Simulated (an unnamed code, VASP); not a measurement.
# Two plane-wave programs on SiC

```
CELL_PARAMETERS angstrom
3.07847 0.00000 0.00000
-1.53924 2.66603 0.00000
0.00000 0.00000 15.10691
ATOMIC_POSITIONS crystal
Si 0.33333 0.66667 0.83299
Si 0.66667 0.33333 0.33299
Si 0.66667 0.33333 0.66650
Si 0.33333 0.66667 0.16650
Si 0.00000 0.00000 0.49972
Si 0.00000 0.00000 0.99972
C 0.00000 0.00000 0.87437
C 0.00000 0.00000 0.37437
C 0.33333 0.66667 0.70800
C 0.66667 0.33333 0.20800
C 0.66667 0.33333 0.54153
C 0.33333 0.66667 0.04153
```

Alike in both runs: functional r2SCAN; k mesh 12 × 12 × 2; occupations gaussian, width 0.02 eV; no spin polarisation.

The unnamed code relaxed the structure, and its values are those at the end. VASP's run is a single point on that final structure, the one shown.

|  | VASP | unnamed code |
| --- | --- | --- |
| version | VASP 6.6.1 | unnamed code |
| potentials or method | VASP PAW PBE potentials, release 64 (Si, C) | scalar-relativistic, plane waves, PAW |
| plane-wave cutoff (eV) | 660 | 500 |
| valence electrons in the cell | 48 | 48 |

```csv
,VASP,unnamed code,unnamed code less VASP
gap on the k mesh at the Fermi level (eV),2.40,2.39,-0.012
least direct gap on the mesh (eV),3.56,3.54,-0.014
pressure (GPa),-0.4,0.0,+0.41
```

VASP's potentials were made for PBE, not for r2SCAN.

Time and hardware:

- unnamed code: 125 s of wall time on 1 thread of an Arm Neoverse V2, started by `dft run input.yaml --threads 1 --pin off --max-ram 3072MiB --backend cpu --events-out ev --progress --plain --runs-dir out`.

Each run was timed once on a host shared with other jobs, which can slow it. The unnamed code's time covers its whole relaxation, of 4 steps. The unnamed code was a development build.
